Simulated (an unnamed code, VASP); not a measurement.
**Two plane-wave programs on MoS2**

The input INCAR:

```
ALGO = Normal
EDIFF = 1E-6
ENCUT = 520
ISIF = 2
ISMEAR = 0
LASPH = T
LCHARG = T
LELF = T
LREAL = F
LVHAR = T
LWAVE = F
NBANDS = 35
NELM = 80
PREC = Accurate
SIGMA = 0.1
```

The input KPOINTS:

```
k-points
0
Gamma
  6 6 2
```

Contents of POSCAR:

```
MoS2
1.0
    3.1922379100      0.0000000000      0.0000000000
   -1.5961189600      2.7645591300      0.0000000000
    0.0000000000      0.0000000000     13.3782940000
Mo S
2 4
Direct
    0.6666666700      0.3333333300      0.2500000000
    0.3333333300      0.6666666700      0.7500000000
    0.6666666700      0.3333333300      0.6330820000
    0.3333333300      0.6666666700      0.3669180000
    0.6666666700      0.3333333300      0.8669180000
    0.3333333300      0.6666666700      0.1330820000
```

Input for the unnamed code:

```yaml
crystal:
  lattice:
    - [3.19223791, 0.0, 0.0]
    - [-1.59611896, 2.76455913, 0.0]
    - [0.0, 0.0, 13.378294]
  atoms:
    - { symbol: Mo, position: [0.66666667, 0.33333333, 0.25] }
    - { symbol: Mo, position: [0.33333333, 0.66666667, 0.75] }
    - { symbol: S, position: [0.66666667, 0.33333333, 0.633082] }
    - { symbol: S, position: [0.33333333, 0.66666667, 0.366918] }
    - { symbol: S, position: [0.66666667, 0.33333333, 0.866918] }
    - { symbol: S, position: [0.33333333, 0.66666667, 0.133082] }
basis:
  ecutwfc: 420
kpoints:
  mp_grid: { grid: [6, 6, 2] }
hamiltonian:
  xc: lda
  pseudopotentials: { kind: paw, paw: { folder: soft_1 } }
scf:
  occupations: { method: gaussian, width: 0.1 }
output:
  forces: true
  stress: true
  eigenvalues: true
```

Alike in both runs: task single point; functional LDA; k mesh 6 × 6 × 2; occupations gaussian, width 0.1 eV; no spin polarisation.

|  | VASP | unnamed code |
| --- | --- | --- |
| version | VASP 6.6.1 | unnamed code |
| potentials or method | VASP PAW LDA potentials, release 64 (Mo_sv, S), cutoff 520 eV | scalar-relativistic, plane waves, PAW |
| valence electrons in the cell | 52 | 52 |

The unnamed code gave:

| Property | Result |
| --- | --- |
| gap on the k mesh at the Fermi level (eV) | 1.18 |
| least direct gap on the mesh (eV) | 1.62 |
| pressure (GPa) | -7.2 |
| traceless stress, the component that is largest in VASP (GPa) | 0.67 |
| rms of the force components (eV/Å) | 0.276 |

Problem. What did VASP give for the same quantities?

Solution. gap on the k mesh at the Fermi level (eV): 1.19; least direct gap on the mesh (eV): 1.62; pressure (GPa): -7.1; traceless stress, the component that is largest in VASP (GPa): 0.65; rms of the force components (eV/Å): 0.268.

LDA's correlation is that of Perdew and Zunger in VASP and of Perdew and Wang (1992) in the unnamed code. Atom by atom the forces differ by 0.008 eV/Å (rms over components).

How long it took:

- unnamed code: 0.54 s of wall time on 4 threads of an Intel Xeon 6975P-C (Granite Rapids), started by `dft run input.yaml --threads 4 --pin off --max-ram 10240MiB --backend cpu --events-out ev --progress --plain --runs-dir out`.

Each time is that of a single run on a host shared with other jobs, which can slow it. A time includes anything else that the run computed. The unnamed code was a development build.
